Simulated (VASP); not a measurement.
# AlAs (F-43m) in VASP: a series of runs

Runs on AlAs. Level: PBEsol. Tasks: single point, relaxation of cell and atoms.

Everything below comes from runs of VASP 6.6.1. Logs are shortened: lines on timing, memory, paths and dates and some standing lists are left out, and cuts for length are marked.

### 1 The cell of the first run

The structure is cubic, space group F-43m (No. 216). The conventional cell has a = 5.541 Å, b = 5.541 Å, c = 5.541 Å, α = 90.00°, β = 90.00°, γ = 90.00°. Within 3.2 Å of Al (site symmetry -43m) lie 4 As at 2.40 Å. As (site symmetry -43m) has 4 Al at 2.40 Å within 3.2 Å.

### 2 Single point, PBEsol

INCAR

```
PREC = Accurate
ENCUT = 500
EDIFF = 1E-6
ISMEAR = 0
SIGMA = 0.01
LREAL = F
LASPH = T
NELM = 120
ALGO = Normal
ISIF = 2
LWAVE = F
LCHARG = F
GGA = PS
NBANDS = 11
GGA_COMPAT = F
```

KPOINTS

```
regular mesh
0
Gamma
  8 8 8
```

POSCAR

```
AlAs
1.0
    0.0000000000      2.7707294328      2.7707294328
    2.7707294328      0.0000000000      2.7707294328
    2.7707294328      2.7707294328      0.0000000000
Al As
1 1
Direct
    0.0000000000      0.0000000000      0.0000000000
    0.7500000000      0.7500000000      0.7500000000
```

Potentials or basis: VASP PAW PBE potentials, release 64 (Al, As).

The run is started by

```console
$ cat potpaw_PBE.64/Al/POTCAR potpaw_PBE.64/As/POTCAR > POTCAR
$ mpirun -np 1 vasp_std > vasp.out
```

OUTCAR:

```text
PREC = Accurate
   ENCUT = 500
   EDIFF = 1E-6
   ISMEAR = 0
   LREAL = F
   LASPH = T
   NELM = 120
   ISIF = 2
   GGA = PS

 ion  position               nearest neighbor table
   1  0.000  0.000  0.000-   2 2.40   2 2.40   2 2.40   2 2.40
   2  0.750  0.750  0.750-   1 2.40   1 2.40   1 2.40   1 2.40

  LATTYP: Found a face centered cubic cell.
 ALAT       =     5.5414588656

  Lattice vectors:

 A1 = (   0.0000000000,   2.7707294328,   2.7707294328)
 A2 = (   2.7707294328,   0.0000000000,   2.7707294328)
 A3 = (   2.7707294328,   2.7707294328,   0.0000000000)

Analysis of symmetry for initial positions (statically):
=====================================================================
 Subroutine PRICEL returns:
 Original cell was already a primitive cell.

 Routine SETGRP: Setting up the symmetry group for a
 face centered cubic supercell.

 Subroutine GETGRP returns: Found 24 space group operations
 (whereof 24 operations were pure point group operations)
 out of a pool of 48 trial point group operations.

The static configuration has the point symmetry T_d .

Analysis of symmetry for dynamics (positions and initial velocities):
=====================================================================
 Subroutine PRICEL returns:
 Original cell was already a primitive cell.

 Routine SETGRP: Setting up the symmetry group for a
 face centered cubic supercell.

 Subroutine GETGRP returns: Found 24 space group operations
 (whereof 24 operations were pure point group operations)
 out of a pool of 48 trial point group operations.

The dynamic configuration has the point symmetry T_d .

 Subroutine INISYM returns: Found 24 space group operations
 (whereof 24 operations are pure point group operations),
 and found     1 'primitive' translations

----------------------------------------------------------------------------------------

                                     Primitive cell

  volume of cell :      42.5415

  direct lattice vectors                    reciprocal lattice vectors
     0.000000000  2.770729433  2.770729433    -0.180457895  0.180457895  0.180457895
     2.770729433  0.000000000  2.770729433     0.180457895 -0.180457895  0.180457895
     2.770729433  2.770729433  0.000000000     0.180457895  0.180457895 -0.180457895

  length of vectors
     3.918403142  3.918403142  3.918403142     0.312562242  0.312562242  0.312562242

  position of ions in fractional coordinates (direct lattice)
     0.000000000  0.000000000  0.000000000
     0.750000000  0.750000000  0.750000000

  ion indices of the primitive-cell ions
   primitive index   ion index
                 1           1
                 2           2

----------------------------------------------------------------------------------------

 KPOINTS: regular mesh

Automatic generation of k-mesh.
 Grid dimensions read from file:
 generate k-points for:    8    8    8

 Generating k-lattice:

  Cartesian coordinates                     Fractional coordinates (reciprocal lattice)
    -0.022557237  0.022557237  0.022557237     0.125000000  0.000000000  0.000000000
     0.022557237 -0.022557237  0.022557237     0.000000000  0.125000000  0.000000000
     0.022557237  0.022557237 -0.022557237     0.000000000  0.000000000  0.125000000

  Length of vectors
     0.039070280  0.039070280  0.039070280

  Shift w.r.t. Gamma in fractional coordinates (k-lattice)
     0.000000000  0.000000000  0.000000000

 Subroutine IBZKPT returns following result:
 ===========================================

 Found     29 irreducible k-points:

 Following reciprocal coordinates:
            Coordinates               Weight
  0.000000  0.000000  0.000000      1.000000
  0.125000  0.000000  0.000000      8.000000
  0.250000  0.000000  0.000000      8.000000
  0.375000  0.000000  0.000000      8.000000
  0.500000  0.000000  0.000000      4.000000
  0.125000  0.125000  0.000000      6.000000
[... 16 lines left out ...]
  0.500000  0.250000  0.125000     48.000000
 -0.375000  0.250000  0.125000     24.000000
 [... further k-points ...]
   k-points           NKPTS =     29   k-points in BZ     NKDIM =     29   number of bands    NBANDS=     11
   number of dos      NEDOS =    301   number of ions     NIONS =      2
   total plane-waves  NPLWV =  27000
   dimension x,y,z NGX =    30 NGY =   30 NGZ =   30
   dimension x,y,z NGXF=    60 NGYF=   60 NGZF=   60
   ions per type =               1   1
   NGX,Y,Z   is equivalent  to a cutoff of  12.73, 12.73, 12.73 a.u.
   NGXF,Y,Z  is equivalent  to a cutoff of  25.46, 25.46, 25.46 a.u.
 SYSTEM =  unknown system
   PREC   = accura    normal or accurate (medium, high low for compatibility)
   ISTART =      0    job   : 0-new  1-cont  2-samecut
   ICHARG =      2    charge: 1-file 2-atom 10-const
   ISPIN  =      1    spin polarized calculation?
   LNONCOLLINEAR =      F non collinear calculations
   LSORBIT =      F    spin-orbit coupling
   LASPH  =      T    aspherical Exc in radial PAW
   ENCUT  =  500.0 eV  36.75 Ry    6.06 a.u.   7.14  7.14  7.14*2*pi/ulx,y,z
   NELM   =    120;   NELMIN=  2; NELMDL= -5     # of ELM steps
   EDIFF  = 0.1E-05   stopping-criterion for ELM
   LREAL  =      F    real-space projection
   EDIFFG = 0.1E-04   stopping-criterion for IOM
   NSW    =      0    number of steps for IOM
   IBRION =     -1    ionic relax: 0-MD 1-quasi-New 2-CG
   NFREE  =      0    steps in history (QN), initial steepest desc. (CG)
   ISIF   =      2    stress and relaxation
   ISYM   =      2    0-nonsym 1-usesym 2-fastsym
   POTIM  = 0.5000    time-step for ionic-motion
   TEBEG  =    0.0;   TEEND  =   0.0 temperature during run
   PSTRESS=    0.0 pullay stress
   NELECT =       8.0000    total number of electrons
   NUPDOWN=      -1.0000    fix difference up-down
   EMIN   =  10.00;   EMAX   =-10.00  energy-range for DOS
   EFERMI =   0.00;   METHOD = LEGACY
   ISMEAR =     0;   SIGMA  =   0.01  broadening in eV -4-tet -1-fermi 0-gaus
   EFERMI_NEDOS =   21; number of points for ismear=-14 and -15
   IALGO  =     38    algorithm
   IMIX   =      4    mixing-type and parameters
     AMIX     =   0.40;   BMIX     =  1.00
     AMIX_MAG =   1.60;   BMIX_MAG =  1.00
  volume/ion in A,a.u.               =      21.27       143.54
  Fermi-wavevector in a.u.,A,eV,Ry     =   0.937923  1.772418 11.969050  0.879700
  Thomas-Fermi vector in A             =   2.065083
   LORBIT       =      0    0 simple, 1 ext, 2 COOP (PROOUT), +10 PAW based schemes
   GGA     = PS    functional components
   LHFCALC =     F    Hartree Fock is set to
   AEXX    =    0.0000 exact exchange contribution
   IVDW    =     0    specifies the selected vdW correction
   LEPSILON=     F    determine dielectric tensor
   LRPA    =     F    only Hartree local field effects (RPA)
 non-spin polarized calculation
 Gauss-broadening in eV      SIGMA  =   0.01
  energy-cutoff  :      500.00
  volume of cell :       42.54
 maximum number of plane-waves:      1106
 NGX is ok and might be reduce to    30

 number of electron       8.0000000 magnetization

 Free energy of the ion-electron system (eV)
  ---------------------------------------------------
  ext. energy  EPLUGINS =         0.00000000
  ---------------------------------------------------
  free energy    TOTEN  =       -10.00313991 eV

  energy without entropy =      -10.00313991  energy(sigma->0) =      -10.00313991

 E-fermi :   4.4018     XC(G=0):  -9.4438

 val. band max:        4.3617822881   @ k =   0.0000   0.0000   0.0000
 cond. band min:       5.5628553002   @ k =   0.5000   0.5000   0.0000
 fundamental gap:      1.2010730121
 Fermi energy:         4.4018361943

 k-point     1 :       0.0000    0.0000    0.0000
  band No.  band energies     occupation
      1      -7.8988      2.00000
      2       4.3618      2.00000
      3       4.3618      2.00000
      4       4.3618      2.00000
      5       6.8514      0.00000
      6       8.7343      0.00000
      7       8.7343      0.00000
      8       8.7343      0.00000
      9      13.4352      0.00000
     10      13.4790      0.00000
     11      13.4790      0.00000

 k-point     2 :       0.1250    0.0000    0.0000
  band No.  band energies     occupation
      1      -7.7324      2.00000
      2       2.9066      2.00000
      3       4.1896      2.00000
      4       4.1896      2.00000
      5       7.4918      0.00000
      6       9.0340      0.00000
      7       9.0340      0.00000
      8       9.2433      0.00000
      9      12.8114      0.00000
     10      12.8114      0.00000
     11      14.1458      0.00000

 k-point     3 :       0.2500    0.0000    0.0000
  band No.  band energies     occupation
      1      -7.2671      2.00000
      2       0.8298      2.00000
      3       3.8531      2.00000
      4       3.8531      2.00000
      5       7.1903      0.00000
      6       9.3590      0.00000
      7       9.3590      0.00000
      8      11.1318      0.00000
      9      12.7184      0.00000
     10      12.7184      0.00000
     11      13.7994      0.00000

 k-point     4 :       0.3750    0.0000    0.0000
  band No.  band energies     occupation
      1      -6.6538      2.00000
      2      -0.8398      2.00000
      3       3.5868      2.00000
      4       3.5868      2.00000
      5       6.8202      0.00000
      6       9.1768      0.00000
      7       9.1768      0.00000
      8      12.1190      0.00000
      9      14.1298      0.00000
     10      14.1298      0.00000
     11      14.4447      0.00000
[... 239 lines left out ...]
 k-point    22 :       0.3750    0.2500    0.1250
  band No.  band energies     occupation
      1      -6.8756      2.00000
      2       0.4760      2.00000
      3       2.2469      2.00000
      4       3.3180      2.00000
      5       7.9583      0.00000
      6       8.8978      0.00000
      7       9.6488      0.00000
      8      11.1009      0.00000
      9      12.7499      0.00000
     10      15.0609      0.00000
     11      16.7908      0.00000

 k-point    23 :       0.5000    0.2500    0.1250
  band No.  band energies     occupation
      1      -6.3195      2.00000
      2      -0.6323      2.00000
      3       1.6321      2.00000
      4       2.8970      2.00000
      5       8.0781      0.00000
      6       8.9049      0.00000
      7      10.2788      0.00000
      8      11.4014      0.00000
      9      13.9761      0.00000
     10      15.1805      0.00000
     11      16.7760      0.00000

 k-point    24 :      -0.3750    0.2500    0.1250
  band No.  band energies     occupation
      1      -6.0248      2.00000
      2      -1.1715      2.00000
      3       1.4822      2.00000
      4       2.6943      2.00000
      5       8.0928      0.00000
      6       8.6167      0.00000
      7      11.2593      0.00000
      8      12.1953      0.00000
      9      12.9347      0.00000
     10      15.5454      0.00000
     11      16.9808      0.00000

 [... further k-points ...]

------------------------ aborting loop because EDIFF is reached ----------------------------------------

  FORCE on cell =-STRESS in cart. coord.  units (eV):
  Direction    XX          YY          ZZ          XY          YZ          ZX
  --------------------------------------------------------------------------------------
  -------------------------------------------------------------------------------------
  Total        1.6876703      1.6876703      1.6876703      0.0000000      0.0000000     -0.0000000
  in kB       63.5602859     63.5602859     63.5602859      0.0000000      0.0000000     -0.0000000
  external PRESSURE =      63.5602859 kB  Pullay stress =       0.0000000 kB

 VOLUME and BASIS-vectors are now :
 -----------------------------------------------------------------------------
  energy-cutoff  :      500.00
  volume of cell :       42.54
      direct lattice vectors                 reciprocal lattice vectors
     0.000000000  2.770729433  2.770729433    -0.180457895  0.180457895  0.180457895
     2.770729433  0.000000000  2.770729433     0.180457895 -0.180457895  0.180457895
     2.770729433  2.770729433  0.000000000     0.180457895  0.180457895 -0.180457895

 POSITION                                       TOTAL-FORCE (eV/Angst)
 -----------------------------------------------------------------------------------
      0.00000      0.00000      0.00000         0.000000      0.000000      0.000000
      4.15609      4.15609      4.15609        -0.000000     -0.000000     -0.000000
 -----------------------------------------------------------------------------------
    total drift:                               -0.000000     -0.000000     -0.000000

  FREE ENERGIE OF THE ION-ELECTRON SYSTEM (eV)
  ---------------------------------------------------
  free  energy   TOTEN  =       -10.0031399139 eV

  energy  without entropy=      -10.0031399139  energy(sigma->0) =      -10.00313991
```

Wall time 9.5 s (1 thread of AMD EPYC 7R13 (Zen 3), shared host); peak memory 0.13 GiB.

Results:

```yaml
Free_energy: -10.0031 eV
Pressure: 6.4 GPa
Band_gap_on_the_k_mesh: 1.20 eV (least direct gap 2.49 eV)
```

Caveat: the cell stands under pressure; the PAW data sets were made with another functional, which shifts forces and pressure a little.

### 3 Relaxation of cell and atoms, PBEsol, target pressure 6 GPa, at which the enthalpy is minimised

This run uses another cell than the first one, of 22.84 Å³/atom.

INCAR

```
SYSTEM = AlAs
PREC = Accurate
ENCUT = 500
EDIFF = 1E-7
ISMEAR = 0
SIGMA = 0.01
LREAL = .False.
LASPH = .True.
NELM = 120
ALGO = Normal
ISIF = 3
LWAVE = .False.
LCHARG = .False.
GGA = PS
IBRION = 2
NSW = 80
EDIFFG = -0.001
PSTRESS = 60.0
GGA_COMPAT = .False.
NELMIN = 4
```

KPOINTS

```
Automatic mesh
0
Gamma
  8 8 8
  0 0 0
```

POSCAR

```
AlAs
1.0
    0.0000000000      2.8372982424      2.8372982424
    2.8372982424      0.0000000000      2.8372982424
    2.8372982424      2.8372982424      0.0000000000
Al As
1 1
Direct
    0.0000000000      0.0000000000      0.0000000000
    0.7500000000      0.7500000000      0.7500000000
```

Potentials or basis: VASP PAW PBE potentials, release 64 (Al, As).

The run is started by

```console
$ cat potpaw_PBE.64/Al/POTCAR potpaw_PBE.64/As/POTCAR > POTCAR
$ mpirun -np 1 vasp_std > vasp.out
```

Wall time 29 s (1 thread of AMD EPYC 7R13 (Zen 3), shared host); peak memory 0.14 GiB.

The run converged. Its results:

| Property | Result |
| --- | --- |
| Free energy | -10.0093 eV |
| Relaxed volume | 21.35 Å³/atom |
| Relaxed cell | a = 3.923 Å, b = 3.923 Å, c = 3.923 Å, α = 60.00°, β = 60.00°, γ = 60.00° |
| Space group after relaxing (to 0.1 Å) | F-43m (No. 216) |
| Energy change on relaxing (the run minimises the enthalpy) | +27.7 meV/atom |
| Ionic steps | 6 |
| Pressure after relaxing | 6.0 GPa |
| Band gap on the k mesh | 1.21 eV (least direct gap 2.46 eV) |

The path:
```
step  energy change (eV)  largest force (eV/Å)  pressure (GPa)  volume (Å³)
   1              0.0000                0.0000            0.27        45.68
   2              0.1753                0.0000           11.69        40.49
   3              0.0547                0.0000            5.96        42.72
   4              0.0569                0.0000            6.09        42.66
   5              0.0543                0.0000            5.94        42.73
   6              0.0554                0.0000            6.00        42.70
```

Final structure:
```
Al As
1.0
     0.00000    2.77413    2.77413
     2.77413    0.00000    2.77413
     2.77413    2.77413    0.00000
Al As
1 1
Cartesian
  0.0000 0.0000 0.0000
  4.1612 4.1612 4.1612
```

Levels at points of the mesh, in eV from the valence-band top:
| k point | band 1 | band 2 | band 3 | band 4 | band 5 | band 6 | band 7 | band 8 |
| --- | --- | --- | --- | --- | --- | --- | --- | --- |
| (0.00, 0.00, 0.00) | -12.24 | 0.00 | 0.00 | 0.00 | 2.46 | 4.37 | 4.37 | 4.37 |
| (0.50, 0.00, 0.00) | -10.67 | -5.88 | -0.87 | -0.87 | 2.31 | 4.67 | 4.67 | 7.68 |
| (0.50, 0.50, 0.00) | -10.05 | -5.66 | -2.32 | -2.32 | 1.21 | 2.21 | 10.75 | 10.75 |

Caveat: the cell is relaxed towards a set pressure, so the run minimises the enthalpy, not the energy; the PAW data sets were made with another functional, which shifts forces and pressure a little. A k mesh can miss the band edges.
